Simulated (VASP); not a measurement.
# Si5C (P2_1) in VASP: relaxation of cell and atoms with PBE

Aim: the relaxation of cell and atoms of Si5C with PBE.

Everything below comes from runs of VASP 6.6.1. Logs are shortened: lines on timing, memory, paths and dates and some standing lists are left out, and cuts for length are marked.

## 1. The cell of the first run

Symmetry: P2_1, No. 4, monoclinic system. Conventional cell: a = 5.367 Å, b = 4.873 Å, c = 6.973 Å, α = 90.00°, β = 90.15°, γ = 90.00°. Si (site symmetry 1) has 6 Si at 2.41 to 2.74 Å within 3.2 Å. Si (site symmetry 1) has 1 C at 1.92 Å and 3 Si at 2.41 to 2.49 Å within 2.5 Å. Si (site symmetry 1) has 8 Si at 2.41 to 3.02 Å within 3.2 Å. Within 2.5 Å of Si (site symmetry 1) lie 1 C at 1.91 Å and 2 Si at 2.43 to 2.47 Å. Within 2.5 Å of Si (site symmetry 1) lie 2 C at 1.89 to 1.92 Å and 2 Si at 2.43 to 2.49 Å. Within 2.5 Å of C (site symmetry 1) lie 4 Si at 1.89 to 1.92 Å.

## 2. Relaxation of cell and atoms, PBE

File INCAR:

```
PREC = Accurate
ENCUT = 600
EDIFF = 1E-6
ISMEAR = 0
SIGMA = 0.1
LREAL = F
LASPH = T
NELM = 60
ALGO = Normal
ISIF = 3
LWAVE = F
LCHARG = F
GGA = PE
IBRION = 2
NSW = 100
EDIFFG = -0.01
LUSENCCL = F
```

File KPOINTS:

```
Automatic mesh
0
Gamma
  8 8 6
```

File POSCAR:

```
Si5C
1.0
    5.3672609458      0.0000000000      0.0000000000
    0.0000000000      4.8731016169      0.0000000000
   -0.0180074844      0.0000000000      6.9733537530
Si C
10 2
Direct
    0.9977115109      0.7619135753      0.5318244124
    0.8697445636      0.3893122718      0.1497021809
    0.0022884891      0.2619135753      0.4681755876
    0.1302554364      0.8893122718      0.8502978191
    0.9926997236      0.8809062504      0.1792364186
    0.0073002764      0.3809062504      0.8207635814
    0.5726654070      0.7022861854      0.6597156551
    0.5358927230      0.8262297742      0.1279633855
    0.4273345930      0.2022861854      0.3402843449
    0.4641072770      0.3262297742      0.8720366145
    0.4841240033      0.9392562513      0.8674573218
    0.5158759967      0.4392562513      0.1325426782
```

Potentials or basis: VASP PAW PBE potentials, release 64 (Si, C).

Started as:

```console
$ cat potpaw_PBE.64/Si/POTCAR potpaw_PBE.64/C/POTCAR > POTCAR
$ mpirun -np 1 vasp_std > vasp.out
```

OUTCAR:

```text
PREC = Accurate
   ENCUT = 600
   EDIFF = 1E-6
   ISMEAR = 0
   LREAL = F
   LASPH = T
   NELM = 60
   ISIF = 3
   GGA = PE
   IBRION = 2
   NSW = 100
   EDIFFG = -0.01

 ion  position               nearest neighbor table
   1  0.998  0.762  0.532-   4 2.41   7 2.47   3 2.48   3 2.48   5 2.53   6 2.74
   2  0.870  0.389  0.150-  12 1.92   3 2.41   6 2.41   5 2.49   5 2.57   8 2.79   9 2.87  10 2.93

   3  0.002  0.262  0.468-   2 2.41   9 2.47   1 2.48   1 2.48   6 2.53   5 2.74
   4  0.130  0.889  0.850-  11 1.92   1 2.41   5 2.41   6 2.49   6 2.57  10 2.79   7 2.87   8 2.93

   5  0.993  0.881  0.179-   4 2.41   8 2.49   2 2.49   1 2.53   2 2.57   3 2.74   8 2.95   9 3.02

   6  0.007  0.381  0.821-   2 2.41  10 2.49   4 2.49   3 2.53   4 2.57   1 2.74  10 2.95   7 3.02

   7  0.573  0.702  0.660-  11 1.91  10 2.43   1 2.47   4 2.87   6 3.02
   8  0.536  0.826  0.128-  12 1.89  11 1.92   9 2.43   5 2.49   2 2.79   4 2.93   5 2.95  10 3.04
                            10 3.04
   9  0.427  0.202  0.340-  12 1.91   8 2.43   3 2.47   2 2.87   5 3.02
  10  0.464  0.326  0.872-  11 1.89  12 1.92   7 2.43   6 2.49   4 2.79   2 2.93   6 2.95   8 3.04
                             8 3.04
  11  0.484  0.939  0.867-  10 1.89   7 1.91   8 1.92   4 1.92
  12  0.516  0.439  0.133-   8 1.89   9 1.91  10 1.92   2 1.92

  LATTYP: Found a simple monoclinic cell.
 ALAT       =     5.3672609458
 B/A-ratio  =     0.9079308172
 C/A-ratio  =     1.2992431473
 COS(beta)  =    -0.0025823191

  Lattice vectors:

 A1 = (   5.3672609458,   0.0000000000,   0.0000000000)
 A2 = (   0.0000000000,   4.8731016169,   0.0000000000)
 A3 = (  -0.0180074844,   0.0000000000,   6.9733537530)

Analysis of symmetry for initial positions (statically):
=====================================================================
 Subroutine PRICEL returns:
 Original cell was already a primitive cell.

 Routine SETGRP: Setting up the symmetry group for a
 simple monoclinic supercell.

 Subroutine GETGRP returns: Found  2 space group operations
 (whereof  1 operations were pure point group operations)
 out of a pool of  4 trial point group operations.

The static configuration has the point symmetry C_1 .
 The point group associated with its full space group is C_2 .

Analysis of symmetry for dynamics (positions and initial velocities):
=====================================================================
 Subroutine PRICEL returns:
 Original cell was already a primitive cell.

 Routine SETGRP: Setting up the symmetry group for a
 simple monoclinic supercell.

 Subroutine GETGRP returns: Found  2 space group operations
 (whereof  1 operations were pure point group operations)
 out of a pool of  4 trial point group operations.

The dynamic configuration has the point symmetry C_1 .
 The point group associated with its full space group is C_2 .

 Subroutine INISYM returns: Found  2 space group operations
 (whereof  1 operations are pure point group operations),
 and found     1 'primitive' translations

----------------------------------------------------------------------------------------

                                     Primitive cell

  volume of cell :     182.3895

  direct lattice vectors                    reciprocal lattice vectors
     5.367260946  0.000000000  0.000000000     0.186314772 -0.000000000  0.000481126
     0.000000000  4.873101617  0.000000000     0.000000000  0.205208116 -0.000000000
    -0.018007484  0.000000000  6.973353753     0.000000000  0.000000000  0.143403022

  length of vectors
     5.367260946  4.873101617  6.973377004     0.186315393  0.205208116  0.143403022

  position of ions in fractional coordinates (direct lattice)
     0.997711511  0.761913575  0.531824412
     0.869744564  0.389312272  0.149702181
     0.002288489  0.261913575  0.468175588
     0.130255436  0.889312272  0.850297819
     0.992699724  0.880906250  0.179236419
     0.007300276  0.380906250  0.820763581
     0.572665407  0.702286185  0.659715655
     0.535892723  0.826229774  0.127963386
     0.427334593  0.202286185  0.340284345
     0.464107277  0.326229774  0.872036614
     0.484124003  0.939256251  0.867457322
     0.515875997  0.439256251  0.132542678

  ion indices of the primitive-cell ions
   primitive index   ion index
                 1           1
                 2           2
                 3           3
                 4           4
                 5           5
                 6           6
                 7           7
                 8           8
                 9           9
                10          10
                11          11
                12          12

----------------------------------------------------------------------------------------

 KPOINTS: Automatic mesh

Automatic generation of k-mesh.
 Grid dimensions read from file:
 generate k-points for:    8    8    6

 Generating k-lattice:

  Cartesian coordinates                     Fractional coordinates (reciprocal lattice)
     0.023289347 -0.000000000  0.000060141     0.125000000  0.000000000  0.000000000
     0.000000000  0.025651014 -0.000000000     0.000000000  0.125000000  0.000000000
     0.000000000  0.000000000  0.023900504     0.000000000  0.000000000  0.166666667

  Length of vectors
     0.023289424  0.025651014  0.023900504

  Shift w.r.t. Gamma in fractional coordinates (k-lattice)
     0.000000000  0.000000000  0.000000000

 Subroutine IBZKPT returns following result:
 ===========================================

 Found    130 irreducible k-points:

 Following reciprocal coordinates:
            Coordinates               Weight
  0.000000  0.000000  0.000000      1.000000
  0.125000  0.000000  0.000000      2.000000
  0.250000  0.000000  0.000000      2.000000
  0.375000  0.000000  0.000000      2.000000
  0.500000  0.000000  0.000000      1.000000
  0.000000  0.125000  0.000000      2.000000
[... 16 lines left out ...]
  0.250000  0.500000  0.000000      2.000000
  0.375000  0.500000  0.000000      2.000000
 [... further k-points ...]
   k-points           NKPTS =    130   k-points in BZ     NKDIM =    130   number of bands    NBANDS=     31
   number of dos      NEDOS =    301   number of ions     NIONS =     12
   total plane-waves  NPLWV = 107520
   dimension x,y,z NGX =    48 NGY =   40 NGZ =   56
   dimension x,y,z NGXF=    96 NGYF=   80 NGZF=  112
   ions per type =              10   2
   NGX,Y,Z   is equivalent  to a cutoff of  14.87, 13.65, 13.35 a.u.
   NGXF,Y,Z  is equivalent  to a cutoff of  29.74, 27.29, 26.70 a.u.
 SYSTEM =  unknown system
   PREC   = accura    normal or accurate (medium, high low for compatibility)
   ISTART =      0    job   : 0-new  1-cont  2-samecut
   ICHARG =      2    charge: 1-file 2-atom 10-const
   ISPIN  =      1    spin polarized calculation?
   LNONCOLLINEAR =      F non collinear calculations
   LSORBIT =      F    spin-orbit coupling
   LASPH  =      T    aspherical Exc in radial PAW
   ENCUT  =  600.0 eV  44.10 Ry    6.64 a.u.  10.72  9.73 13.93*2*pi/ulx,y,z
   NELM   =     60;   NELMIN=  2; NELMDL= -5     # of ELM steps
   EDIFF  = 0.1E-05   stopping-criterion for ELM
   LREAL  =      F    real-space projection
   EDIFFG = -.1E-01   stopping-criterion for IOM
   NSW    =    100    number of steps for IOM
   IBRION =      2    ionic relax: 0-MD 1-quasi-New 2-CG
   NFREE  =      1    steps in history (QN), initial steepest desc. (CG)
   ISIF   =      3    stress and relaxation
   ISYM   =      2    0-nonsym 1-usesym 2-fastsym
   POTIM  = 0.5000    time-step for ionic-motion
   TEBEG  =    0.0;   TEEND  =   0.0 temperature during run
   PSTRESS=    0.0 pullay stress
   NELECT =      48.0000    total number of electrons
   NUPDOWN=      -1.0000    fix difference up-down
   EMIN   =  10.00;   EMAX   =-10.00  energy-range for DOS
   EFERMI =   0.00;   METHOD = LEGACY
   ISMEAR =     0;   SIGMA  =   0.10  broadening in eV -4-tet -1-fermi 0-gaus
   EFERMI_NEDOS =   21; number of points for ismear=-14 and -15
   IALGO  =     38    algorithm
   IMIX   =      4    mixing-type and parameters
     AMIX     =   0.40;   BMIX     =  1.00
     AMIX_MAG =   1.60;   BMIX_MAG =  1.00
  volume/ion in A,a.u.               =      15.20       102.57
  Fermi-wavevector in a.u.,A,eV,Ry     =   1.049112  1.982535 14.975068  1.100636
  Thomas-Fermi vector in A             =   2.184062
   LORBIT       =      0    0 simple, 1 ext, 2 COOP (PROOUT), +10 PAW based schemes
   GGA     = PE    functional components
   LHFCALC =     F    Hartree Fock is set to
   AEXX    =    0.0000 exact exchange contribution
   IVDW    =     0    specifies the selected vdW correction
   LEPSILON=     F    determine dielectric tensor
   LRPA    =     F    only Hartree local field effects (RPA)
 conjugate gradient relaxation of ions
 non-spin polarized calculation
 Gauss-broadening in eV      SIGMA  =   0.10
  energy-cutoff  :      600.00
  volume of cell :      182.39
 maximum number of plane-waves:      6128
 NGX is ok and might be reduce to    48
   NGX = 21   NGY = 19   NGZ = 27

--------------------------------------- Ionic step        1  -------------------------------------------

 number of electron      48.0000000 magnetization

 Free energy of the ion-electron system (eV)
  ---------------------------------------------------
  ext. energy  EPLUGINS =         0.00000000
  ---------------------------------------------------
  free energy    TOTEN  =       -67.76258795 eV

  energy without entropy =      -67.74617658  energy(sigma->0) =      -67.75438227

------------------------ aborting loop because EDIFF is reached ----------------------------------------

  FORCE on cell =-STRESS in cart. coord.  units (eV):
  Direction    XX          YY          ZZ          XY          YZ          ZX
  --------------------------------------------------------------------------------------
  -------------------------------------------------------------------------------------
  Total        0.0450467      0.0533754     -0.3223408      0.0000000      0.0000000      0.0598224
  in kB        0.3957071      0.4688696     -2.8315612      0.0000000      0.0000000      0.5255024
  external PRESSURE =      -0.6556615 kB  Pullay stress =       0.0000000 kB
[... 123 lines left out ...]
  energy  without entropy=      -67.7466164004  energy(sigma->0) =      -67.75478895

--------------------------------------- Ionic step        4  -------------------------------------------

 number of electron      48.0000000 magnetization

 Free energy of the ion-electron system (eV)
  ---------------------------------------------------
  ext. energy  EPLUGINS =         0.00000000
  ---------------------------------------------------
  free energy    TOTEN  =       -67.76306821 eV

  energy without entropy =      -67.74668350  energy(sigma->0) =      -67.75487585

 E-fermi :   7.9272     XC(G=0): -10.4593

 val. band max:        7.9253521459   @ k =   0.0000   0.2500   0.1667
 cond. band min:       7.9418514678   @ k =   0.2500   0.0000   0.1667
 fundamental gap:      0.0164993219
 Fermi energy:         7.9272261334

 k-point     1 :       0.0000    0.0000    0.0000
  band No.  band energies     occupation
      1      -7.1251      2.00000
      2      -5.0398      2.00000
      3      -3.6830      2.00000
      4      -1.8721      2.00000
      5      -1.5395      2.00000
      6      -0.8270      2.00000
[... 805 lines left out ...]
     30       9.7220      0.00000
     31      10.3785      0.00000

 [... further k-points ...]

------------------------ aborting loop because EDIFF is reached ----------------------------------------

  FORCE on cell =-STRESS in cart. coord.  units (eV):
  Direction    XX          YY          ZZ          XY          YZ          ZX
  --------------------------------------------------------------------------------------
  -------------------------------------------------------------------------------------
  Total        0.0071990     -0.0203182     -0.0254836      0.0000000      0.0000000      0.0016567
  in kB        0.0632792     -0.1785984     -0.2240023      0.0000000      0.0000000      0.0145628
  external PRESSURE =      -0.1131071 kB  Pullay stress =       0.0000000 kB
[... 27 lines left out ...]
  FREE ENERGIE OF THE ION-ELECTRON SYSTEM (eV)
  ---------------------------------------------------
  free  energy   TOTEN  =       -67.7630682060 eV

  energy  without entropy=      -67.7466834997  energy(sigma->0) =      -67.75487585

 reached required accuracy - stopping structural energy minimisation
```

It took 11 min on 1 × NVIDIA H100 80GB with 1 thread of AMD EPYC 7R13 (Zen 3), shared host; peak memory 1.8 GiB.

Results:

- Free energy: -67.7631 eV
- Relaxed volume: 15.19 Å³/atom
- Relaxed cell: a = 5.368 Å, b = 4.877 Å, c = 6.963 Å, α = 90.00°, β = 90.10°, γ = 90.00°
- Space group after relaxing (to 0.05 Å): P2_1 (No. 4)
- Energy gained by relaxing: 0.0 meV/atom
- Ionic steps: 4
- Pressure after relaxing: 0.0 GPa
- Largest force after relaxing: 0.009 eV/Å
- Band gap on the k mesh: zero (band 24 reaches 8.51 eV, above the bottom of band 25 at 6.91 eV)

Forces in eV/Å, atoms in the order of the input:
```
Si  -0.003 -0.003 -0.003
Si  -0.004  0.007  0.001
Si   0.003 -0.003  0.003
Si   0.004  0.007 -0.001
Si  -0.003  0.002  0.005
Si   0.003  0.002 -0.005
Si   0.003 -0.002 -0.005
Si  -0.003  0.004  0.002
Si  -0.003 -0.002  0.005
Si   0.003  0.004 -0.002
C    0.004 -0.008 -0.002
C   -0.004 -0.008  0.002
```

Step by step:
```tsv
step	energy change (eV)	largest force (eV/Å)	pressure (GPa)	volume (Å³)
1	0.0000	0.0265	-0.07	182.39
2	-0.0004	0.0174	0.03	182.23
3	-0.0004	0.0175	0.04	182.22
4	-0.0005	0.0088	-0.01	182.27
```

Final structure:
```cif
data_structure
_symmetry_space_group_name_H-M 'P 1'
_symmetry_Int_Tables_number 1
_cell_length_a 5.3679
_cell_length_b 4.8767
_cell_length_c 6.9630
_cell_angle_alpha 90.000
_cell_angle_beta 90.103
_cell_angle_gamma 90.000
_cell_volume 182.27
loop_
_atom_site_label
_atom_site_type_symbol
_atom_site_fract_x
_atom_site_fract_y
_atom_site_fract_z
_atom_site_occupancy
Si1 Si 0.99764 0.76193 0.53200 1
Si2 Si 0.86974 0.38918 0.14991 1
Si3 Si 0.00236 0.26193 0.46800 1
Si4 Si 0.13026 0.88918 0.85009 1
Si5 Si 0.99293 0.88113 0.17945 1
Si6 Si 0.00707 0.38113 0.82055 1
Si7 Si 0.57271 0.70210 0.65970 1
Si8 Si 0.53571 0.82600 0.12808 1
Si9 Si 0.42729 0.20210 0.34030 1
Si10 Si 0.46429 0.32600 0.87192 1
C1 C 0.48424 0.93956 0.86735 1
C2 C 0.51576 0.43956 0.13265 1
```

Levels at points of the mesh, in eV from the Fermi level:
```tsv
k point	band 21	band 22	band 23	band 24	band 25	band 26	band 27	band 28
(0.00, 0.00, 0.00)	-2.49	-1.63	-1.33	-1.31	-1.01	0.56	0.58	1.56
(0.50, 0.00, 0.00)	-2.47	-1.60	-1.16	-0.07	0.27	0.92	1.16	1.76
(0.00, 0.50, 0.00)	-1.05	-1.05	0.10	0.10	0.92	0.92	1.81	1.81
(0.50, 0.50, 0.00)	-0.09	-0.09	0.38	0.38	0.76	0.76	1.26	1.26
(0.00, 0.00, 0.50)	-2.29	-1.69	-1.45	-0.76	-0.32	0.31	0.88	1.33
(0.50, 0.00, 0.50)	-1.52	-1.02	-0.88	-0.80	-0.54	0.72	1.53	1.91
(0.00, 0.50, 0.50)	-1.41	-1.41	-0.86	-0.86	0.97	0.97	1.83	1.83
(0.50, 0.50, 0.50)	-0.79	-0.79	0.22	0.22	0.97	0.97	1.32	1.32
```
